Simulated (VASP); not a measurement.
A run of VASP 6.6.1:

INCAR

```
PREC = Accurate
ENCUT = 520
EDIFF = 1E-7
ISMEAR = 0
SIGMA = 0.02
LREAL = False
LASPH = True
NELM = 60
ALGO = Normal
ISIF = 2
LWAVE = False
LCHARG = True
GGA = PE
LELF = True
LVHAR = True
NBANDS = 15
```

The input KPOINTS:

```
regular mesh
0
Gamma
  6 6 4
```

The input POSCAR:

```
MgI2
1.0
    4.2076333823      0.0000000000      0.0000000000
   -2.1038166912      3.6439173989      0.0000000000
    0.0000000000      0.0000000000      7.8739101532
Mg I
1 2
Direct
    0.0000000000      0.0000000000      0.0000000000
    0.3333333333      0.6666666667      0.7875523626
    0.6666666667      0.3333333333      0.2124476374
```

Potentials or basis: VASP PAW PBE potentials, release 64 (Mg, I).

Command:

```bash
$ cat potpaw_PBE.64/Mg/POTCAR potpaw_PBE.64/I/POTCAR > POTCAR
$ mpirun -np 1 vasp_std > vasp.out
```

Hardware: 1 thread of Intel(R) Xeon(R) Platinum 8275CL CPU @ 3.00GHz (Skylake/Cascade Lake), on a shared host.

Question: How long does it take, and how much memory?

Answer: Wall time 34 s on 1 thread of Intel(R) Xeon(R) Platinum 8275CL CPU @ 3.00GHz (Skylake/Cascade Lake), on a shared host, peak memory 0.25 GiB. Counts: scf iterations 14, k points 24.
